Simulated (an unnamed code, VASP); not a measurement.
## Ta2N in VASP and in the unnamed code

```
Ta N
1.0
     5.22894    0.00000    0.00000
    -2.61447    4.52840    0.00000
     0.00000    0.00000    4.88593
Ta N
6 3
Direct
  0.66700 0.66700 0.75258
  0.00000 0.33300 0.75258
  0.33300 0.00000 0.75258
  0.33300 0.33300 0.24742
  0.00000 0.66700 0.24742
  0.66700 0.00000 0.24742
  0.66667 0.33333 0.50000
  0.33333 0.66667 0.50000
  0.00000 0.00000 0.00000
```

Alike in both runs: functional LDA; k mesh 12 × 12 × 8; occupations fermi-dirac, width 0.15 eV; no spin polarisation.

The unnamed code relaxed the structure, and its values are those at the end. VASP's run is a single point on that final structure, the one shown.

|  | VASP | unnamed code |
| --- | --- | --- |
| version | VASP 6.6.1 | unnamed code |
| potentials or method | VASP PAW LDA potentials, release 64 (Ta_pv, N) | scalar-relativistic, plane waves, PAW |
| plane-wave cutoff (eV) | 520 | 420 |
| valence electrons in the cell | 81 | 93 |

The unnamed code gave:

- gap on the k mesh at the Fermi level (eV): none
- pressure (GPa): 0.0
- rms of the force components (eV/Å): 0.000

Problem. Estimate VASP's values.

Solution. gap on the k mesh at the Fermi level (eV): none; pressure (GPa): 1.6; rms of the force components (eV/Å): 0.007.

LDA's correlation is that of Perdew and Zunger in VASP and of Perdew and Wang (1992) in the unnamed code. A gap of «none» marks a metal or a gap that the smearing closes. VASP's potentials hold 81 valence electrons a cell and the unnamed code's 93, so a difference there can come from the potentials and not from the codes.

Neither program's run includes spin-orbit coupling.

Cost of the runs:

- unnamed code: 179 s of wall time on 2 threads of a virtual AMD Turin (Zen 5), started by `dft run input.yaml --threads 2 --pin off --max-ram 6144MiB --backend cpu --events-out ev --progress --plain --runs-dir out`.

Each time is that of a single run on a shared host, so it is rough. The unnamed code's time covers its whole relaxation, of 5 steps. The unnamed code was a development build.
